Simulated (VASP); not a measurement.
# Ni (Fm-3m) in VASP: single point with r2SCAN

Aim: the single point of Ni with r2SCAN.

Program: VASP 6.6.1. These are calculated values, not measurements. Logs are shortened: lines on timing, memory, paths and dates and some standing lists are left out, and cuts for length are marked.

## (1) The cell of the first run

Symmetry: Fm-3m, No. 225, cubic system. The conventional cell has a = 3.533 Å, b = 3.533 Å, c = 3.533 Å, α = 90.00°, β = 90.00°, γ = 90.00°. Ni (site symmetry m-3m) has 12 Ni at 2.50 Å within 3.3 Å.

## (2) Single point, r2SCAN, collinear spin

POSCAR reads:

```
Ni
1.0
    0.0000000000      1.7664000000      1.7664000000
    1.7664000000      0.0000000000      1.7664000000
    3.5328000000      3.5328000000      0.0000000000
Ni
2
Direct
    0.0000000000      0.0000000000      0.0000000000
    0.0000000000      0.0000000000      0.5000000000
```

INCAR.step1 reads:

```
SYSTEM = Ni
ALGO     = Normal         ! electronic algorithm
EDIFF    = 1E-4           ! SCF threshold, eV
ENCUT    = 520            ! plane-wave cutoff, eV
GGA      = PE             ! functional
ISMEAR   = 0              ! smearing method
ISPIN    = 2              ! spin polarisation
ISYM     = 0            
LASPH    = .TRUE.         ! aspherical terms in the spheres
LCHARG   = .FALSE.        ! write CHGCAR
LMAXMIX  = 4              ! l up to which the mixer works
LREAL    = .FALSE.        ! projectors in reciprocal space
LWAVE    = .TRUE.         ! write WAVECAR
MAGMOM   = 0.06 0.06      ! initial moments
NBANDS   = 21             ! bands
NELM     = 150            ! most SCF steps
PREC     = Accurate       ! precision mode
SIGMA    = 0.1            ! smearing width, eV
```

INCAR.step2 reads:

```
SYSTEM = Ni
ALGO     = Normal         ! electronic algorithm
EDIFF    = 1E-6           ! SCF threshold, eV
ENCUT    = 520            ! plane-wave cutoff, eV
ISIF     = 2              ! what is computed and relaxed
ISMEAR   = 0              ! smearing method
ISPIN    = 2              ! spin polarisation
ISTART   = 1            
ISYM     = 0            
LASPH    = .TRUE.         ! aspherical terms in the spheres
LCHARG   = .FALSE.        ! write CHGCAR
LMAXMIX  = 4              ! l up to which the mixer works
LMIXTAU  = .TRUE.       
LORBIT   = 11             ! projections on sites
LREAL    = .FALSE.        ! projectors in reciprocal space
LWAVE    = .FALSE.        ! write WAVECAR
MAGMOM   = 0.06 0.06      ! initial moments
METAGGA  = R2SCAN         ! meta-GGA
NBANDS   = 21             ! bands
NELM     = 150            ! most SCF steps
PREC     = Accurate       ! precision mode
SIGMA    = 0.1            ! smearing width, eV
```

KPOINTS reads:

```
k-points
0
G
  13 13 7
  0 0 0
```

Potentials or basis: VASP PAW PBE potentials, release 64 (Ni).

Run with:

```bash
> cat potpaw_PBE.64/Ni/POTCAR > POTCAR
> cp INCAR.step1 INCAR
> mpirun -np 1 vasp_std > vasp.out
> cp INCAR.step2 INCAR
> mpirun -np 1 vasp_std > vasp.out
```

OUTCAR:

```text
SYSTEM = Ni
   EDIFF = 1E-6
   ENCUT = 520
   ISIF = 2
   ISMEAR = 0
   ISPIN = 2
   ISTART = 1
   ISYM = 0
   LASPH = .TRUE.
   LORBIT = 11
   LREAL = .FALSE.
   METAGGA = R2SCAN
   NELM = 150
   PREC = Accurate

 ion  position               nearest neighbor table
   1  0.000  0.000  0.000-   2 2.50   2 2.50   2 2.50   2 2.50   2 2.50   2 2.50
   2  0.000  0.000  0.500-   1 2.50   1 2.50   1 2.50   1 2.50   1 2.50   1 2.50

IMPORTANT INFORMATION: All symmetrisations will be switched off!
NOSYMM: (Re-)initialisation of all symmetry stuff for point group C_1.

----------------------------------------------------------------------------------------

                                     Primitive cell

  volume of cell :      22.0459

  direct lattice vectors                    reciprocal lattice vectors
     0.000000000  1.766400000  1.766400000    -0.283061594  0.283061594  0.283061594
     1.766400000  0.000000000  1.766400000     0.283061594 -0.283061594  0.283061594
     3.532800000  3.532800000  0.000000000     0.141530797  0.141530797 -0.141530797

  length of vectors
     2.498066837  2.498066837  4.996133673     0.490277063  0.490277063  0.245138531

  position of ions in fractional coordinates (direct lattice)
     0.000000000  0.000000000  0.000000000
     0.000000000  0.000000000  0.500000000

  ion indices of the primitive-cell ions
   primitive index   ion index
                 1           1
                 2           2

----------------------------------------------------------------------------------------

 KPOINTS: k-points

Automatic generation of k-mesh.
 Grid dimensions read from file:
 generate k-points for:   13   13    7

 Generating k-lattice:

  Cartesian coordinates                     Fractional coordinates (reciprocal lattice)
    -0.021773969  0.021773969  0.021773969     0.076923077  0.000000000  0.000000000
     0.021773969 -0.021773969  0.021773969     0.000000000  0.076923077  0.000000000
     0.020218685  0.020218685 -0.020218685     0.000000000  0.000000000  0.142857143

  Length of vectors
     0.037713620  0.037713620  0.035019790

  Shift w.r.t. Gamma in fractional coordinates (k-lattice)
     0.000000000  0.000000000  0.000000000

 -----------------------------------------------------------------------------
|                                                                             |
|           W    W    AA    RRRRR   N    N  II  N    N   GGGG   !!!           |
|           W    W   A  A   R    R  NN   N  II  NN   N  G    G  !!!           |
|           W    W  A    A  R    R  N N  N  II  N N  N  G       !!!           |
|           W WW W  AAAAAA  RRRRR   N  N N  II  N  N N  G  GGG   !            |
|           WW  WW  A    A  R   R   N   NN  II  N   NN  G    G                |
|           W    W  A    A  R    R  N    N  II  N    N   GGGG   !!!           |
|                                                                             |
[... 91 lines left out ...]
   IVDW    =     0    specifies the selected vdW correction
   LEPSILON=     F    determine dielectric tensor
   LRPA    =     F    only Hartree local field effects (RPA)
 spin polarized calculation
 Gauss-broadening in eV      SIGMA  =   0.10
  energy-cutoff  :      520.00
  volume of cell :       22.05
 maximum number of plane-waves:       609
   NGX =  9   NGY =  9   NGZ = 19

 number of electron      20.0000020 magnetization       1.4938265

 Free energy of the ion-electron system (eV)
  ---------------------------------------------------
  ext. energy  EPLUGINS =         0.00000000
  ---------------------------------------------------
  free energy    TOTEN  =       -23.86174972 eV

  energy without entropy =      -23.84783034  energy(sigma->0) =      -23.85479003

 E-fermi :   9.1574     XC(G=0): -14.2992

 val. band max:        9.1561909954   @ k =   0.3077   0.3077   0.2857
 cond. band min:       9.1575261148   @ k =  -0.3846   0.3846   0.2857
 fundamental gap:      0.0013351195
 Fermi energy:         9.1574080059

 spin component 1

 k-point     1 :       0.0000    0.0000    0.0000
  band No.  band energies     occupation
      1      -0.1753      1.00000
      2       3.9153      1.00000
      3       6.1989      1.00000
      4       6.2012      1.00000
      5       6.2103      1.00000
      6       6.2896      1.00000
[... 565 lines left out ...]
     20      35.9553      0.00000
     21      38.2631      0.00000

 [... further k-points ...]

 spin component 2

 k-point     1 :       0.0000    0.0000    0.0000
  band No.  band energies     occupation
      1      -0.4328      1.00000
      2       4.6142      1.00000
      3       7.2259      1.00000
      4       7.2275      1.00000
      5       7.5713      1.00000
      6       7.5742      1.00000
[... 565 lines left out ...]
     20      36.1170      0.00000
     21      38.7152      0.00000

 [... further k-points ...]

------------------------ aborting loop because EDIFF is reached ----------------------------------------

  FORCE on cell =-STRESS in cart. coord.  units (eV):
  Direction    XX          YY          ZZ          XY          YZ          ZX
  --------------------------------------------------------------------------------------
  -------------------------------------------------------------------------------------
  Total       -1.2074519     -1.2074508     -1.1981501      0.0039592     -0.0171811     -0.0171816
  in kB      -87.7512432    -87.7511633    -87.0752325      0.2877312     -1.2486300     -1.2486670
  external PRESSURE =     -87.5258797 kB  Pullay stress =       0.0000000 kB

 VOLUME and BASIS-vectors are now :
 -----------------------------------------------------------------------------
  energy-cutoff  :      520.00
  volume of cell :       22.05
      direct lattice vectors                 reciprocal lattice vectors
     0.000000000  1.766400000  1.766400000    -0.283061594  0.283061594  0.283061594
     1.766400000  0.000000000  1.766400000     0.283061594 -0.283061594  0.283061594
     3.532800000  3.532800000  0.000000000     0.141530797  0.141530797 -0.141530797

 POSITION                                       TOTAL-FORCE (eV/Angst)
 -----------------------------------------------------------------------------------
      0.00000      0.00000      0.00000        -0.000000      0.000000      0.000000
      1.76640      1.76640      0.00000         0.000000     -0.000000     -0.000000
 -----------------------------------------------------------------------------------
    total drift:                               -0.000000     -0.000000      0.000000

  FREE ENERGIE OF THE ION-ELECTRON SYSTEM (eV)
  ---------------------------------------------------
  free  energy   TOTEN  =       -23.8617497195 eV

  energy  without entropy=      -23.8478303432  energy(sigma->0) =      -23.85479003

 total charge

# of ion       s       p       d       tot
------------------------------------------
    1        0.509   0.508   8.304   9.321
    2        0.509   0.508   8.304   9.321
--------------------------------------------------
tot          1.017   1.017  16.608  18.642

 magnetization (x)

# of ion       s       p       d       tot
------------------------------------------
    1       -0.010  -0.042   0.824   0.772
    2       -0.010  -0.042   0.824   0.772
--------------------------------------------------
tot         -0.019  -0.084   1.647   1.544
```

OUTCAR.step1:

```text
SYSTEM = Ni
   EDIFF = 1E-4
   ENCUT = 520
   GGA = PE
   ISMEAR = 0
   ISPIN = 2
[... 1365 lines left out ...]
      0.00000      0.00000      0.00000         0.000000      0.000005      0.000002
      1.76640      1.76640      0.00000        -0.000000     -0.000005     -0.000002
 -----------------------------------------------------------------------------------
    total drift:                                0.000000     -0.000008     -0.000003

  FREE ENERGIE OF THE ION-ELECTRON SYSTEM (eV)
  ---------------------------------------------------
  free  energy   TOTEN  =       -10.9489744825 eV

  energy  without entropy=      -10.9314128804  energy(sigma->0) =      -10.94019368
```

OSZICAR.step1:

```text
N       E                     dE             d eps       ncg     rms          rms(c)
DAV:   1     0.973763981148E+02    0.97376E+02   -0.85590E+03 54037   0.130E+03
DAV:   2    -0.711993840562E+01   -0.10450E+03   -0.96418E+02 51048   0.234E+02
DAV:   3    -0.128500993382E+02   -0.57302E+01   -0.55049E+01 56541   0.629E+01
DAV:   4    -0.129291787158E+02   -0.79079E-01   -0.78986E-01 56784   0.688E+00
DAV:   5    -0.129315688608E+02   -0.23901E-02   -0.23900E-02 56962   0.118E+00    0.136E+01
DAV:   6    -0.115995032945E+02    0.13321E+01   -0.75652E+00 58883   0.578E+01    0.883E+00
DAV:   7    -0.109064376535E+02    0.69307E+00   -0.17793E+00 58296   0.241E+01    0.365E+00
DAV:   8    -0.109558482161E+02   -0.49411E-01   -0.36674E-02 70645   0.340E+00    0.125E+00
DAV:   9    -0.109537120014E+02    0.21362E-02   -0.50422E-02 74359   0.412E+00    0.166E+00
DAV:  10    -0.109462089726E+02    0.75030E-02   -0.36910E-02 71886   0.361E+00    0.696E-01
DAV:  11    -0.109483860674E+02   -0.21771E-02   -0.63148E-04 69504   0.448E-01    0.423E-01
DAV:  12    -0.109489675545E+02   -0.58149E-03   -0.50301E-04 69638   0.444E-01    0.770E-02
DAV:  13    -0.109489744825E+02   -0.69281E-05   -0.41591E-05 30588   0.110E-01
   1 F= -.10948974E+02 E0= -.10940194E+02  d E =-.175616E-01  mag=     1.2222
```

It took 47 min on 1 thread of Oxide Virtual Turin-like, shared host; peak memory 0.43 GiB.

Results:

* Free energy: -23.8617 eV
* Pressure: -8.8 GPa
* Net moment: 1.49 μB per cell
* Site moments: Ni +0.77 μB
* Valence electrons inside the program's atomic spheres: Ni 9.32

Caveat: the cell stands under tension; the PAW data sets were made with another functional, which shifts forces and pressure a little.
